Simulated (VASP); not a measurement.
Input of a VASP 6.6.1 run:

INCAR

```
SYSTEM = HfS2
ALGO = Normal ; DIPOL = 0.5 0.5 0.500
EDIFF = 1E-6 ; ENCUT = 400
GGA = PE ; GGA_COMPAT = .FALSE.
IDIPOL = 3 ; ISIF = 2
ISMEAR = 0 ; IVDW = 12
LASPH = .TRUE. ; LCHARG = .FALSE.
LDIPOL = .TRUE. ; LREAL = .FALSE.
LWAVE = .FALSE. ; NBANDS = 18
NELM = 120 ; NELMDL = -8
PREC = Accurate ; SIGMA = 0.02
```

File KPOINTS:

```
k-points
0
G
  9 9 1
  0 0 0
```

File POSCAR:

```
HfS2
1.0
    3.6180000000      0.0000000000      0.0000000000
   -1.8090000000      3.1332799109      0.0000000000
    0.0000000000      0.0000000000     32.0000000000
Hf S
1 2
Direct
    0.0000000000      0.0000000000      0.5000000000
    0.3333333333      0.6666666667      0.5431250000
    0.6666666667      0.3333333333      0.4568750000
```

Potentials or basis: VASP PAW PBE potentials, release 64 (Hf_pv, S).

Launch:

```bash
$ cat potpaw_PBE.64/Hf_pv/POTCAR potpaw_PBE.64/S/POTCAR > POTCAR
$ mpirun -np 1 vasp_std > vasp.out
```

Question: What does it give for the band gap on the k mesh?

Answer: 1.47 eV, indirect (least direct gap 2.08 eV).

Question: Predict the largest force.

Answer: 0.884 eV/Å.

Question: Estimate the dispersion energy per atom.

Answer: -0.232 eV.

Forces in eV/Å, atoms in the order of the input:
```
Hf   0.000  0.000  0.000
S    0.000  0.000  0.884
S    0.000  0.000 -0.884
```

Caveat: spin-orbit coupling is left out, which moves the levels of the heavy elements.

Time and hardware: the PBE+D3(BJ) single point behind this (3 atoms in its input) needed 75 s on one MPI rank of Intel Xeon 6975P-C. The host was shared with other jobs.
